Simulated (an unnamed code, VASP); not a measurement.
# GePt in VASP and in the unnamed code

```
Ge Pt
1.0
     5.73200    0.00000    0.00000
     0.00000    3.70100    0.00000
     0.00000    0.00000    6.08800
Ge Pt
4 4
Direct
  0.80500 0.75000 0.59000
  0.19500 0.25000 0.41000
  0.69500 0.25000 0.09000
  0.30500 0.75000 0.91000
  0.99000 0.75000 0.19500
  0.01000 0.25000 0.80500
  0.51000 0.25000 0.69500
  0.49000 0.75000 0.30500
```

Alike in both runs: task single point; functional PBE; k mesh 4 × 6 × 4; occupations gaussian, width 0.1 eV; no spin polarisation.

```csv
,VASP,unnamed code
version,VASP 6.6.1,unnamed code
potentials or method,"VASP PAW PBE potentials, release 64 (Ge_d, Pt)","scalar-relativistic, plane waves, PAW"
plane-wave cutoff (eV),500,420
valence electrons in the cell,96,128
```

|  | VASP | unnamed code | unnamed code less VASP |
| --- | --- | --- | --- |
| gap on the k mesh at the Fermi level (eV) | none | none | - |
| pressure (GPa) | 7.9 | 8.0 | +0.04 |
| traceless stress, the component that is largest in VASP (GPa) | 0.81 | 0.81 | -0.007 |
| rms of the force components (eV/Å) | 0.208 | 0.206 | -0.0015 |

Atom by atom the forces differ by 0.002 eV/Å (rms over components). A gap of «none» marks a metal or a gap that the smearing closes. VASP's potentials hold 96 valence electrons a cell and the unnamed code's 128, so a difference there can come from the potentials and not from the codes.

Neither program's run includes spin-orbit coupling.

Run times:

|  | VASP | unnamed code |
| --- | --- | --- |
| wall time | not given | 3.2 s |
| run on | 1 core | 8 threads |
| processor | Intel Xeon 8259CL | Arm Neoverse V1 |
| launch command | `mpirun -np 1 vasp_std > vasp.out` | `dft run input.yaml --threads 8 --pin off --max-ram 15360MiB --backend cpu --events-out ev --progress --plain --runs-dir out` |

Each run was timed once on a shared host, so it is rough. A time includes anything else that the run computed. The unnamed code was a development build. These times show the scale of the cost.
